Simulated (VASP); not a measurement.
# TiN (Fm-3m) in VASP: a series of runs

Runs on TiN. Level: r2SCAN. Tasks: single point.

Program: VASP 6.6.1. These are calculated values, not measurements. Logs are shortened: lines on timing, memory, paths and dates and some standing lists are left out, and cuts for length are marked.

## (1) The cell of the first run

It takes space group Fm-3m (No. 225, cubic). Conventional cell: a = 4.288 Å, b = 4.288 Å, c = 4.288 Å, α = 90.00°, β = 90.00°, γ = 90.00°. Ti (site symmetry m-3m) has 6 N at 2.14 Å within 2.8 Å. Within 2.8 Å of N (site symmetry m-3m) lie 6 Ti at 2.14 Å.

## (2) Single point, r2SCAN, collinear spin (9.86 Å³/atom)

Contents of POSCAR:

```
TiN
1.0
    0.0000000000      2.1441060705      2.1441060705
    2.1441060705      0.0000000000      2.1441060705
    2.1441060705      2.1441060705      0.0000000000
Ti N
1 1
Direct
    0.5000000000      0.5000000000      0.5000000000
    0.0000000000      0.0000000000      0.0000000000
```

Contents of INCAR.step1:

```
PREC = Accurate ; ENCUT = 520
ISMEAR = 0 ; SIGMA = 0.05
LREAL = F ; LASPH = T
NELM = 150 ; ISPIN = 2
MAGMOM = 0.05 0 ; LMAXMIX = 4
NBANDS = 20 ; GGA = PE
ALGO = Normal ; EDIFF = 1E-4
LWAVE = T ; LCHARG = F
```

Contents of INCAR.step2:

```
PREC = Accurate ; ENCUT = 520
EDIFF = 1E-6 ; ISMEAR = 0
SIGMA = 0.05 ; LREAL = F
LASPH = T ; NELM = 150
ALGO = Normal ; ISIF = 2
LWAVE = F ; LCHARG = F
ISPIN = 2 ; MAGMOM = 0.05 0
LORBIT = 11 ; LMAXMIX = 4
METAGGA = R2SCAN ; LMIXTAU = T
NBANDS = 20 ; ISTART = 1
```

Contents of KPOINTS:

```
regular mesh
0
Gamma
  14 14 14
```

Potentials or basis: VASP PAW PBE potentials, release 64 (Ti_sv, N).

Command:

```sh
$ cat potpaw_PBE.64/Ti_sv/POTCAR potpaw_PBE.64/N/POTCAR > POTCAR
$ cp INCAR.step1 INCAR
$ mpirun -np 1 vasp_std > vasp.out
$ cp INCAR.step2 INCAR
$ mpirun -np 1 vasp_std > vasp.out
```

OUTCAR:

```text
PREC = Accurate
   ENCUT = 520
   EDIFF = 1E-6
   ISMEAR = 0
   LREAL = F
   LASPH = T
   NELM = 150
   ISIF = 2
   ISPIN = 2
   LORBIT = 11
   METAGGA = R2SCAN
   ISTART = 1

 ion  position               nearest neighbor table
   1  0.500  0.500  0.500-   2 2.14   2 2.14   2 2.14   2 2.14   2 2.14   2 2.14
   2  0.000  0.000  0.000-   1 2.14   1 2.14   1 2.14   1 2.14   1 2.14   1 2.14

  LATTYP: Found a face centered cubic cell.
 ALAT       =     4.2882121410

  Lattice vectors:

 A1 = (   0.0000000000,   2.1441060705,   2.1441060705)
 A2 = (   2.1441060705,   0.0000000000,   2.1441060705)
 A3 = (   2.1441060705,   2.1441060705,   0.0000000000)

Analysis of symmetry for initial positions (statically):
=====================================================================
 Subroutine PRICEL returns:
 Original cell was already a primitive cell.

 Routine SETGRP: Setting up the symmetry group for a
 face centered cubic supercell.

 Subroutine GETGRP returns: Found 48 space group operations
 (whereof 48 operations were pure point group operations)
 out of a pool of 48 trial point group operations.

The static configuration has the point symmetry O_h .

Analysis of symmetry for dynamics (positions and initial velocities):
=====================================================================
 Subroutine PRICEL returns:
 Original cell was already a primitive cell.

 Routine SETGRP: Setting up the symmetry group for a
 face centered cubic supercell.

 Subroutine GETGRP returns: Found 48 space group operations
 (whereof 48 operations were pure point group operations)
 out of a pool of 48 trial point group operations.

The dynamic configuration has the point symmetry O_h .

Analysis of structural, dynamic, and magnetic symmetry:
=====================================================================
 Subroutine PRICEL returns:
 Original cell was already a primitive cell.

 Routine SETGRP: Setting up the symmetry group for a
 face centered cubic supercell.

 Subroutine GETGRP returns: Found 48 space group operations
 (whereof 48 operations were pure point group operations)
 out of a pool of 48 trial point group operations.

The overall configuration has the point symmetry O_h .

 Subroutine INISYM returns: Found 48 space group operations
 (whereof 48 operations are pure point group operations),
 and found     1 'primitive' translations

----------------------------------------------------------------------------------------

                                     Primitive cell

  volume of cell :      19.7137

  direct lattice vectors                    reciprocal lattice vectors
     0.000000000  2.144106070  2.144106070    -0.233197418  0.233197418  0.233197418
     2.144106070  0.000000000  2.144106070     0.233197418 -0.233197418  0.233197418
     2.144106070  2.144106070  0.000000000     0.233197418  0.233197418 -0.233197418

  length of vectors
     3.032223884  3.032223884  3.032223884     0.403909777  0.403909777  0.403909777

  position of ions in fractional coordinates (direct lattice)
     0.500000000  0.500000000  0.500000000
     0.000000000  0.000000000  0.000000000

  ion indices of the primitive-cell ions
   primitive index   ion index
                 1           1
                 2           2

----------------------------------------------------------------------------------------

 KPOINTS: regular mesh

Automatic generation of k-mesh.
 Grid dimensions read from file:
 generate k-points for:   14   14   14

 Generating k-lattice:

  Cartesian coordinates                     Fractional coordinates (reciprocal lattice)
    -0.016656958  0.016656958  0.016656958     0.071428571  0.000000000  0.000000000
     0.016656958 -0.016656958  0.016656958     0.000000000  0.071428571  0.000000000
     0.016656958  0.016656958 -0.016656958     0.000000000  0.000000000  0.071428571

  Length of vectors
     0.028850698  0.028850698  0.028850698

  Shift w.r.t. Gamma in fractional coordinates (k-lattice)
     0.000000000  0.000000000  0.000000000

 Subroutine IBZKPT returns following result:
 ===========================================

 Found    104 irreducible k-points:

 Following reciprocal coordinates:
            Coordinates               Weight
  0.000000  0.000000  0.000000      1.000000
  0.071429  0.000000  0.000000      8.000000
  0.142857  0.000000  0.000000      8.000000
  0.214286  0.000000  0.000000      8.000000
  0.285714  0.000000  0.000000      8.000000
  0.357143  0.000000  0.000000      8.000000
[... 16 lines left out ...]
  0.214286  0.142857  0.000000     24.000000
  0.285714  0.142857  0.000000     24.000000
 [... further k-points ...]
   k-points           NKPTS =    104   k-points in BZ     NKDIM =    104   number of bands    NBANDS=     20
   number of dos      NEDOS =    301   number of ions     NIONS =      2
   total plane-waves  NPLWV =  13824
   dimension x,y,z NGX =    24 NGY =   24 NGZ =   24
   dimension x,y,z NGXF=    48 NGYF=   48 NGZF=   48
   ions per type =               1   1
   NGX,Y,Z   is equivalent  to a cutoff of  13.16, 13.16, 13.16 a.u.
   NGXF,Y,Z  is equivalent  to a cutoff of  26.32, 26.32, 26.32 a.u.
 SYSTEM =  unknown system
   PREC   = accura    normal or accurate (medium, high low for compatibility)
   ISTART =      1    job   : 0-new  1-cont  2-samecut
   ICHARG =      0    charge: 1-file 2-atom 10-const
   ISPIN  =      2    spin polarized calculation?
   LNONCOLLINEAR =      F non collinear calculations
   LSORBIT =      F    spin-orbit coupling
   LASPH  =      T    aspherical Exc in radial PAW
   ENCUT  =  520.0 eV  38.22 Ry    6.18 a.u.   5.64  5.64  5.64*2*pi/ulx,y,z
   NELM   =    150;   NELMIN=  2; NELMDL=  0     # of ELM steps
   EDIFF  = 0.1E-05   stopping-criterion for ELM
   LREAL  =      F    real-space projection
   EDIFFG = 0.1E-04   stopping-criterion for IOM
   NSW    =      0    number of steps for IOM
   IBRION =     -1    ionic relax: 0-MD 1-quasi-New 2-CG
   NFREE  =      0    steps in history (QN), initial steepest desc. (CG)
   ISIF   =      2    stress and relaxation
   ISYM   =      2    0-nonsym 1-usesym 2-fastsym
   POTIM  = 0.5000    time-step for ionic-motion
   TEBEG  =    0.0;   TEEND  =   0.0 temperature during run
   PSTRESS=    0.0 pullay stress
   NELECT =      17.0000    total number of electrons
   NUPDOWN=      -1.0000    fix difference up-down
   EMIN   =  10.00;   EMAX   =-10.00  energy-range for DOS
   EFERMI =   0.00;   METHOD = LEGACY
   ISMEAR =     0;   SIGMA  =   0.05  broadening in eV -4-tet -1-fermi 0-gaus
   EFERMI_NEDOS =   21; number of points for ismear=-14 and -15
   IALGO  =     38    algorithm
   IMIX   =      4    mixing-type and parameters
     AMIX     =   0.40;   BMIX     =  1.00
     AMIX_MAG =   1.60;   BMIX_MAG =  1.00
  volume/ion in A,a.u.               =       9.86        66.52
  Fermi-wavevector in a.u.,A,eV,Ry     =   1.558242  2.944650 33.036548  2.428118
  Thomas-Fermi vector in A             =   2.661775
   LORBIT       =     11    0 simple, 1 ext, 2 COOP (PROOUT), +10 PAW based schemes
   METAGGA = R2SCAN    functional components
   LHFCALC =     F    Hartree Fock is set to
   AEXX    =    0.0000 exact exchange contribution
   IVDW    =     0    specifies the selected vdW correction
   LEPSILON=     F    determine dielectric tensor
   LRPA    =     F    only Hartree local field effects (RPA)
 spin polarized calculation
 Gauss-broadening in eV      SIGMA  =   0.05
  energy-cutoff  :      520.00
  volume of cell :       19.71
 maximum number of plane-waves:       544
   NGX = 11   NGY = 11   NGZ = 11

 number of electron      17.0000003 magnetization       0.0000013

 number of electron      17.0000003 magnetization      -0.0000001

 Free energy of the ion-electron system (eV)
  ---------------------------------------------------
  ext. energy  EPLUGINS =         0.00000000
  ---------------------------------------------------
  free energy    TOTEN  =       -25.99412576 eV

  energy without entropy =      -25.99247037  energy(sigma->0) =      -25.99329806

 E-fermi :  11.2176     XC(G=0): -13.6758

 val. band max:       11.2123108462   @ k =   0.2857   0.0714   0.0000
 cond. band min:      11.2312146485   @ k =   0.5000   0.2857   0.1429
 fundamental gap:      0.0189038023
 Fermi energy:        11.2176201392

 spin component 1

 k-point     1 :       0.0000    0.0000    0.0000
  band No.  band energies     occupation
      1     -49.2140      1.00000
      2     -24.1723      1.00000
      3     -24.1722      1.00000
      4     -24.1722      1.00000
      5      -6.8413      1.00000
      6       8.8763      1.00000
[... 12 lines left out ...]
     19      38.4736      0.00000
     20      38.4736      0.00000
[... 507 lines left out ...]
 k-point    24 :       0.2857    0.1429    0.0000
  band No.  band energies     occupation
      1     -49.1639      1.00000
      2     -24.4576      1.00000
      3     -24.2378      1.00000
      4     -24.2278      1.00000
      5      -5.7677      1.00000
      6       5.0276      1.00000
[... 12 lines left out ...]
     19      34.4599      0.00000
     20      37.7567      0.00000

 [... further k-points ...]

 spin component 2

 k-point     1 :       0.0000    0.0000    0.0000
  band No.  band energies     occupation
      1     -49.2140      1.00000
      2     -24.1723      1.00000
      3     -24.1722      1.00000
      4     -24.1722      1.00000
      5      -6.8413      1.00000
      6       8.8763      1.00000
[... 12 lines left out ...]
     19      38.4736      0.00000
     20      38.4736      0.00000
[... 507 lines left out ...]
 k-point    24 :       0.2857    0.1429    0.0000
  band No.  band energies     occupation
      1     -49.1639      1.00000
      2     -24.4576      1.00000
      3     -24.2378      1.00000
      4     -24.2278      1.00000
      5      -5.7677      1.00000
      6       5.0276      1.00000
[... 12 lines left out ...]
     19      34.4599      0.00000
     20      37.7567      0.00000

 [... further k-points ...]

------------------------ aborting loop because EDIFF is reached ----------------------------------------

  FORCE on cell =-STRESS in cart. coord.  units (eV):
  Direction    XX          YY          ZZ          XY          YZ          ZX
  --------------------------------------------------------------------------------------
  -------------------------------------------------------------------------------------
  Total       -1.1475713     -1.1475713     -1.1475713     -0.0000000      0.0000000      0.0000000
  in kB      -93.2655979    -93.2655979    -93.2655979     -0.0000000      0.0000000      0.0000000
  external PRESSURE =     -93.2655979 kB  Pullay stress =       0.0000000 kB

 VOLUME and BASIS-vectors are now :
 -----------------------------------------------------------------------------
  energy-cutoff  :      520.00
  volume of cell :       19.71
      direct lattice vectors                 reciprocal lattice vectors
     0.000000000  2.144106070  2.144106070    -0.233197418  0.233197418  0.233197418
     2.144106070  0.000000000  2.144106070     0.233197418 -0.233197418  0.233197418
     2.144106070  2.144106070  0.000000000     0.233197418  0.233197418 -0.233197418

 POSITION                                       TOTAL-FORCE (eV/Angst)
 -----------------------------------------------------------------------------------
      2.14411      2.14411      2.14411         0.000000      0.000000      0.000000
      0.00000      0.00000      0.00000         0.000000     -0.000000      0.000000
 -----------------------------------------------------------------------------------
    total drift:                                0.000000     -0.000000      0.000000

  FREE ENERGIE OF THE ION-ELECTRON SYSTEM (eV)
  ---------------------------------------------------
  free  energy   TOTEN  =       -25.9941257588 eV

  energy  without entropy=      -25.9924703651  energy(sigma->0) =      -25.99329806

 total charge

# of ion       s       p       d       tot
------------------------------------------
    1        2.172   6.212   1.897  10.282
    2        1.252   2.520   0.000   3.773
--------------------------------------------------
tot          3.425   8.732   1.897  14.054

 magnetization (x)

# of ion       s       p       d       tot
------------------------------------------
    1       -0.000   0.000   0.000   0.000
    2       -0.000  -0.000   0.000  -0.000
--------------------------------------------------
tot         -0.000  -0.000   0.000  -0.000
```

It took 3.2 min on 1 thread of Intel Xeon Platinum 8488C (Sapphire Rapids), shared host; peak memory 0.2 GiB.

Results:

```yaml
Free_energy: -25.9941 eV
Pressure: -9.3 GPa
Net_moment: 0.00 μB per cell
Valence_electrons_inside_the_program's_atomic_spheres: Ti 10.28; N 3.77
```

Levels at points of the mesh, in eV from the Fermi level:
Spin up:
```csv
k point,band 6,band 7,band 8,band 9,band 10,band 11,band 12,band 13
"(0.00, 0.00, 0.00)",-2.34,-2.34,-2.34,-0.60,-0.60,-0.60,0.54,0.54
"(0.50, 0.00, 0.00)",-8.30,-5.73,-5.73,1.63,1.63,2.29,5.65,5.65
"(0.50, 0.50, 0.00)",-6.19,-3.57,-3.57,-2.96,1.57,2.29,2.29,3.44
```
Spin down:
| k point | band 6 | band 7 | band 8 | band 9 | band 10 | band 11 | band 12 | band 13 |
| --- | --- | --- | --- | --- | --- | --- | --- | --- |
| (0.00, 0.00, 0.00) | -2.34 | -2.34 | -2.34 | -0.60 | -0.60 | -0.60 | 0.54 | 0.54 |
| (0.50, 0.00, 0.00) | -8.30 | -5.73 | -5.73 | 1.63 | 1.63 | 2.29 | 5.65 | 5.65 |
| (0.50, 0.50, 0.00) | -6.19 | -3.57 | -3.57 | -2.96 | 1.57 | 2.29 | 2.29 | 3.44 |

Caveat: the cell stands under tension; the PAW data sets were made with another functional, which shifts forces and pressure a little.

[end of part 1 of 2]
